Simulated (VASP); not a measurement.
Write the native input for VASP 6.6.1 that does the following.

* Task: single point
* Functional: r2SCAN
* Potentials or basis: VASP PAW PBE potentials, release 64 (P, Al)
* Cutoff: 440 eV
* k mesh: 1 × 1 × 1
* Occupations: gaussian, width 0.05 eV
* Spin: collinear spin
* Starting moments: [0.44, 0.44, 0.44, 0.0, 0.44, 0.0, 0.0, 0.0, 0.0, 0.0, 0.0, 0.0, 0.0, 0.0, 0.0] μB
* Dipole correction: no
* Further INCAR settings: ALGO = Normal; EDIFF = 1e-06; NBANDS = 48

System: Al7P8 (a cell with a defect).

```xyz
15
Lattice="0.0000 5.4152 5.4152 5.4152 0.0000 5.4152 5.4152 5.4152 0.0000" Properties=species:S:1:pos:R:3 pbc="T T T"
P     1.3528    1.3269    1.3333
P     4.0591    4.0610    1.3624
P     4.0835    1.3419    4.0965
P     6.7432    4.0532    4.0255
P     1.3147    4.0600    4.0611
P     4.0815    6.7544    4.0944
P     4.0535    4.0680    6.7591
P     6.7798    6.7519    6.7592
Al    8.0962    2.7002    5.4314
Al    8.1144    5.4157    2.7107
Al    5.4209    2.7306    2.7149
Al    5.4207    8.0978    2.7438
Al    8.1472    5.4201    8.0918
Al    2.7330    2.7374    5.3870
Al    5.3981    5.4541    5.4228
```

These files were run (other wordings do the same):

POSCAR

```
Al7P8
1.0
    0.0000000000      5.4152260000      5.4152260000
    5.4152260000      0.0000000000      5.4152260000
    5.4152260000      5.4152260000      0.0000000000
P Al
8 7
Direct
    0.1207152000      0.1254929000      0.1243151000
    0.1259696000      0.1256156000      0.6239616000
    0.1250989000      0.6313751000      0.1226957000
    0.1233119000      0.6200603000      0.6251643000
    0.6284508000      0.1214879000      0.1212899000
    0.6248501000      0.1312466000      0.6224559000
    0.6254154000      0.6227532000      0.1257921000
    0.6215126000      0.6266711000      0.6253195000
    0.0032738000      0.9997152000      0.4953628000
    0.0011071000      0.4994629000      0.9989796000
    0.0022735000      0.4990731000      0.5019681000
    0.5005193000      0.0061542000      0.9948636000
    0.4953411000      0.9989322000      0.5055642000
    0.4978036000      0.4969887000      0.0077043000
    0.5058650000      0.4955245000      0.5013047000
```

INCAR.step1

```
SYSTEM = Al7P8
PREC     = Accurate       ! precision mode
ENCUT    = 440            ! plane-wave cutoff, eV
ISMEAR   = 0              ! smearing method
SIGMA    = 0.05           ! smearing width, eV
LREAL    = .False.        ! projectors in reciprocal space
LASPH    = .True.         ! aspherical terms in the spheres
NELM     = 200            ! most SCF steps
ISPIN    = 2              ! spin polarisation
MAGMOM   = 0.44 0.44 0.44 0 0.44 0 0 0 0 0 0 0 0 0 0 ! initial moments
NBANDS   = 48             ! bands
GGA      = PE             ! functional
ALGO     = Normal         ! electronic algorithm
EDIFF    = 1E-5           ! SCF threshold, eV
LWAVE    = .True.         ! write WAVECAR
LCHARG   = .False.        ! write CHGCAR
GGA_COMPAT= .False.
```

INCAR.step2

```
SYSTEM = Al7P8
PREC     = Accurate       ! precision mode
ENCUT    = 440            ! plane-wave cutoff, eV
EDIFF    = 1E-6           ! SCF threshold, eV
ISMEAR   = 0              ! smearing method
SIGMA    = 0.05           ! smearing width, eV
LREAL    = .False.        ! projectors in reciprocal space
LASPH    = .True.         ! aspherical terms in the spheres
NELM     = 200            ! most SCF steps
ALGO     = Normal         ! electronic algorithm
ISIF     = 2              ! what is computed and relaxed
LWAVE    = .False.        ! write WAVECAR
LCHARG   = .False.        ! write CHGCAR
ISPIN    = 2              ! spin polarisation
MAGMOM   = 0.44 0.44 0.44 0 0.44 0 0 0 0 0 0 0 0 0 0 ! initial moments
LORBIT   = 11             ! projections on sites
METAGGA  = R2SCAN         ! meta-GGA
LMIXTAU  = .True.       
NBANDS   = 48             ! bands
ISTART   = 1            
GGA_COMPAT= .False.
```

KPOINTS

```
regular mesh
0
Gamma
  1 1 1
  0 0 0
```

Potentials or basis: VASP PAW PBE potentials, release 64 (P, Al).

Launch:

```sh
$ cat potpaw_PBE.64/P/POTCAR potpaw_PBE.64/Al/POTCAR > POTCAR
$ cp INCAR.step1 INCAR
$ mpirun -np 1 vasp_gam > vasp.out
$ cp INCAR.step2 INCAR
$ mpirun -np 1 vasp_gam > vasp.out
```

Results of the run:

* Pressure: 7.3 GPa
* Largest force: 1.236 eV/Å
* Net moment: 3.00 μB per cell
* Site moments: P +0.40, +0.39, +0.41, +0.00 (each value once); Al -0.01, -0.00 (each value once) μB
* Valence electrons inside the program's atomic spheres: P 2.60, 2.61, 2.72, 2.73, 2.71 (each value once); Al 0.77, 0.78 (each value once)

Caveat: the k points lie up to 1.00 Å⁻¹ apart; the PAW data sets were made with another functional, which shifts forces and pressure a little.

It took 110 s on 1 thread of Intel(R) Xeon(R) 6975P-C (Granite Rapids), with other jobs on the host, peak memory 0.54 GiB.
